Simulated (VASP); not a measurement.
# Zn in VASP: single point with PBE

Aim: the single point of Zn with PBE.

Everything below comes from runs of VASP 6.6.1. Logs are shortened: lines on timing, memory, paths and dates and some standing lists are left out, and cuts for length are marked.

## 1. The cell of the first run

The cell holds a slab with vacuum, 12 atoms: a = 2.670 Å, b = 2.670 Å, c = 42.313 Å, α = 90.00°, β = 90.00°, γ = 120.00°.

## 2. Single point, PBE

The input, INCAR:

```
PREC     = Accurate       # precision mode
ENCUT    = 520            # plane-wave cutoff, eV
EDIFF    = 1E-6           # SCF threshold, eV
ISMEAR   = -1             # smearing method
SIGMA    = 0.2            # smearing width, eV
LREAL    = False          # projectors in reciprocal space
LASPH    = True           # aspherical terms in the spheres
NELM     = 100            # most SCF steps
ALGO     = Normal         # electronic algorithm
ISIF     = 2              # what is computed and relaxed
LWAVE    = False          # write WAVECAR
LCHARG   = True           # write CHGCAR
LDIPOL   = True         
IDIPOL   = 3            
DIPOL    = 0.5 0.5 0.500
GGA      = PE             # functional
LELF     = True           # ELF
LVHAR    = True         
LVACPOTAV= True         
NBANDS   = 84             # bands
LUSENCCL = False
```

The input, KPOINTS:

```
regular mesh
0
Gamma
  21 21 1
```

The input, POSCAR:

```
Zn
1.0
    2.6700000000      0.0000000000      0.0000000000
   -1.3350000000      2.3122878281      0.0000000000
    0.0000000000      0.0000000000     42.3130000000
Zn
12
Direct
    0.6666666667      0.3333333333      0.2359322194
    0.3333333333      0.6666666667      0.1772504904
    0.6666666667      0.3333333333      0.3532956775
    0.3333333333      0.6666666667      0.2946139484
    0.6666666667      0.3333333333      0.4706591355
    0.3333333333      0.6666666667      0.4119774065
    0.6666666667      0.3333333333      0.5880225935
    0.3333333333      0.6666666667      0.5293408645
    0.6666666667      0.3333333333      0.7053860516
    0.3333333333      0.6666666667      0.6467043225
    0.6666666667      0.3333333333      0.8227495096
    0.3333333333      0.6666666667      0.7640677806
```

Potentials or basis: VASP PAW PBE potentials, release 64 (Zn).

Run with:

```console
cat potpaw_PBE.64/Zn/POTCAR > POTCAR
mpirun -np 1 vasp_std > vasp.out
```

OUTCAR:

```text
PREC = Accurate
   ENCUT = 520
   EDIFF = 1E-6
   ISMEAR = -1
   LREAL = False
   LASPH = True
   NELM = 100
   ISIF = 2
   GGA = PE

 ion  position               nearest neighbor table
   1  0.667  0.333  0.236-   2 2.92   4 2.92   2 2.92   4 2.92   2 2.92   4 2.92
   2  0.333  0.667  0.177-   1 2.92   1 2.92   1 2.92
   3  0.667  0.333  0.353-   6 2.92   6 2.92   6 2.92   4 2.92   4 2.92   4 2.92
   4  0.333  0.667  0.295-   1 2.92   1 2.92   1 2.92   3 2.92   3 2.92   3 2.92
   5  0.667  0.333  0.471-   6 2.92   8 2.92   6 2.92   8 2.92   6 2.92   8 2.92
   6  0.333  0.667  0.412-   3 2.92   5 2.92   3 2.92   5 2.92   3 2.92   5 2.92
   7  0.667  0.333  0.588-   8 2.92  10 2.92   8 2.92  10 2.92   8 2.92  10 2.92
   8  0.333  0.667  0.529-   5 2.92   7 2.92   5 2.92   7 2.92   5 2.92   7 2.92
   9  0.667  0.333  0.705-  12 2.92  12 2.92  12 2.92  10 2.92  10 2.92  10 2.92
  10  0.333  0.667  0.647-   7 2.92   7 2.92   7 2.92   9 2.92   9 2.92   9 2.92
  11  0.667  0.333  0.823-  12 2.92  12 2.92  12 2.92
  12  0.333  0.667  0.764-   9 2.92  11 2.92   9 2.92  11 2.92   9 2.92  11 2.92

  LATTYP: Found a hexagonal cell.
 ALAT       =     2.6700000000
 C/A-ratio  =    15.8475655431

  Lattice vectors:

 A1 = (   2.6700000000,   0.0000000000,   0.0000000000)
 A2 = (  -1.3350000000,   2.3122878281,   0.0000000000)
 A3 = (   0.0000000000,   0.0000000000,  42.3130000000)

Analysis of symmetry for initial positions (statically):
=====================================================================
 Subroutine PRICEL returns:
 Original cell was already a primitive cell.

 Routine SETGRP: Setting up the symmetry group for a
 hexagonal supercell.

 Subroutine GETGRP returns: Found 12 space group operations
 (whereof 12 operations were pure point group operations)
 out of a pool of 24 trial point group operations.

The static configuration has the point symmetry D_3d.

Analysis of symmetry for dynamics (positions and initial velocities):
=====================================================================
 Subroutine PRICEL returns:
 Original cell was already a primitive cell.

 Routine SETGRP: Setting up the symmetry group for a
 hexagonal supercell.

 Subroutine GETGRP returns: Found 12 space group operations
 (whereof 12 operations were pure point group operations)
 out of a pool of 24 trial point group operations.

The dynamic configuration has the point symmetry D_3d.

 Subroutine INISYM returns: Found 12 space group operations
 (whereof 12 operations are pure point group operations),
 and found     1 'primitive' translations

[... 130 lines left out ...]
   EFERMI_NEDOS =   21; number of points for ismear=-14 and -15
   IALGO  =     38    algorithm
   IMIX   =      4    mixing-type and parameters
     AMIX     =   0.40;   BMIX     =  1.00
     AMIX_MAG =   1.60;   BMIX_MAG =  1.00
  volume/ion in A,a.u.               =      21.77       146.91
  Fermi-wavevector in a.u.,A,eV,Ry     =   1.342312  2.536601 24.514983  1.801800
  Thomas-Fermi vector in A             =   2.470476
   LORBIT       =      0    0 simple, 1 ext, 2 COOP (PROOUT), +10 PAW based schemes
   GGA     = PE    functional components
[... 5 lines left out ...]
 non-spin polarized calculation
  energy-cutoff  :      520.00
  volume of cell :      261.23
 maximum number of plane-waves:      7137
 NGX is ok and might be reduce to    20

 dipolmoment           0.000000      0.000000      0.000000 electrons x Angstroem

 number of electron     143.9999977 magnetization

 dipolmoment           0.000000      0.000000     -0.000000 electrons x Angstroem

 Free energy of the ion-electron system (eV)
  ---------------------------------------------------
  ext. energy  EPLUGINS =         0.00000000
  ---------------------------------------------------
  free energy    TOTEN  =       -13.21872503 eV

  energy without entropy =      -12.83679464  energy(sigma->0) =      -13.02775983

 E-fermi :   0.9407     XC(G=0):  -8.5080

 val. band max:        0.9110535585   @ k =   0.1429   0.1429   0.0000
 cond. band min:       0.9588127667   @ k =   0.0952   0.0952   0.0000
 fundamental gap:      0.0477592082
 Fermi energy:         0.9406766987

 k-point     1 :       0.0000    0.0000    0.0000
  band No.  band energies     occupation
      1      -9.3690      2.00000
      2      -9.2408      2.00000
      3      -9.0440      2.00000
      4      -8.7859      2.00000
      5      -8.4853      2.00000
      6      -8.1797      2.00000
[... 2077 lines left out ...]
     83       8.2475      0.00000
     84       8.3864      0.00000

 [... further k-points ...]

------------------------ aborting loop because EDIFF is reached ----------------------------------------

  FORCE on cell =-STRESS in cart. coord.  units (eV):
  Direction    XX          YY          ZZ          XY          YZ          ZX
  --------------------------------------------------------------------------------------
  -------------------------------------------------------------------------------------
  Total       -1.9650286     -1.9650286     -0.1636778      0.0000000      0.0000000      0.0000000
  in kB      -12.0518158    -12.0518158     -1.0038606      0.0000000      0.0000000      0.0000000
  external PRESSURE =      -8.3691641 kB  Pullay stress =       0.0000000 kB

 VOLUME and BASIS-vectors are now :
 -----------------------------------------------------------------------------
  energy-cutoff  :      520.00
  volume of cell :      261.23
      direct lattice vectors                 reciprocal lattice vectors
     2.670000000  0.000000000  0.000000000     0.374531835  0.216236056 -0.000000000
    -1.335000000  2.312287828  0.000000000     0.000000000  0.432472112  0.000000000
     0.000000000  0.000000000 42.313000000     0.000000000 -0.000000000  0.023633399

 POSITION                                       TOTAL-FORCE (eV/Angst)
 -----------------------------------------------------------------------------------
      1.33500      0.77076      9.98300        -0.000000      0.000000      0.048477
     -0.00000      1.54153      7.50000        -0.000000      0.000000     -0.011916
      1.33500      0.77076     14.94900        -0.000000      0.000000     -0.017652
     -0.00000      1.54153     12.46600         0.000000     -0.000000     -0.038116
      1.33500      0.77076     19.91500         0.000000      0.000000      0.008899
     -0.00000      1.54153     17.43200         0.000000     -0.000000      0.005939
      1.33500      0.77076     24.88100        -0.000000      0.000000     -0.005939
     -0.00000      1.54153     22.39800        -0.000000     -0.000000     -0.008899
      1.33500      0.77076     29.84700        -0.000000      0.000000      0.038116
     -0.00000      1.54153     27.36400         0.000000      0.000000      0.017652
      1.33500      0.77076     34.81300         0.000000     -0.000000      0.011916
     -0.00000      1.54153     32.33000         0.000000     -0.000000     -0.048477
 -----------------------------------------------------------------------------------
    total drift:                                0.000000     -0.000000     -0.000000

  FREE ENERGIE OF THE ION-ELECTRON SYSTEM (eV)
  ---------------------------------------------------
  free  energy   TOTEN  =       -13.2187250282 eV

  energy  without entropy=      -12.8367946365  energy(sigma->0) =      -13.02775983

 vacuum level on the upper side and lower side of the slab         5.027         5.027
```

Run time: 16 min. Hardware: 1 × NVIDIA H100 80GB with 1 thread of AMD EPYC 7R13 (Zen 3), shared host; peak memory 1.9 GiB.

What came out:

* Free energy: -13.2187 eV
* Largest force: 0.048 eV/Å
* Band gap on the k mesh: zero (bands 72 and 73 overlap by 4.52 eV)

Forces on the atoms (eV/Å):
```
Zn   0.000  0.000  0.048
Zn   0.000  0.000 -0.012
Zn   0.000  0.000 -0.018
Zn   0.000  0.000 -0.038
Zn   0.000  0.000  0.009
Zn   0.000  0.000  0.006
Zn   0.000  0.000 -0.006
Zn   0.000  0.000 -0.009
Zn   0.000  0.000  0.038
Zn   0.000  0.000  0.018
Zn   0.000  0.000  0.012
Zn   0.000  0.000 -0.048
```

The gap in the log of VASP goes by the Fermi energy; the results here count the filled bands.